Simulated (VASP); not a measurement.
A run of VASP 6.6.1:

INCAR

```
PREC = Accurate
ENCUT = 520
EDIFF = 1E-7
ISMEAR = 0
SIGMA = 0.1
LREAL = F
LASPH = T
NELM = 100
ALGO = Normal
ISIF = 2
LWAVE = F
LCHARG = F
LDIPOL = T
IDIPOL = 3
DIPOL = 0.5 0.5 0.331
GGA = PE
NBANDS = 53
```

Contents of KPOINTS:

```
Automatic mesh
0
Gamma
  6 6 1
```

Contents of POSCAR:

```
Mo6C
1.0
    4.4695765307      0.0000000000      0.0000000000
   -2.2347882654      3.8707668198      0.0000000000
    0.0000000000      0.0000000000     19.7595667350
Mo C
6 1
Direct
    0.6666666667      0.3333333333      0.2024335884
    0.3333333333      0.6666666667      0.2486060831
    0.0000000000      0.0000000000      0.2947785777
    0.6666666667      0.3333333333      0.3368821116
    0.3333333333      0.6666666667      0.3779725564
    0.0000000000      0.0000000000      0.4180034333
    0.6666666667      0.2222222222      0.4353604027
```

Potentials or basis: VASP PAW PBE potentials, release 64 (Mo_sv, C).

Command:

```console
$ cat potpaw_PBE.64/Mo_sv/POTCAR potpaw_PBE.64/C/POTCAR > POTCAR
$ mpirun -np 1 vasp_std > vasp.out
```

Hardware: 1 thread of AMD EPYC 9R14 (Zen 4) (shared host).

Task: Estimate the wall time of this run.

Result: It took 10 min on 1 thread of AMD EPYC 9R14 (Zen 4), with other jobs on the host, peak memory 0.57 GiB. Counts: scf iterations 33, k points 20.
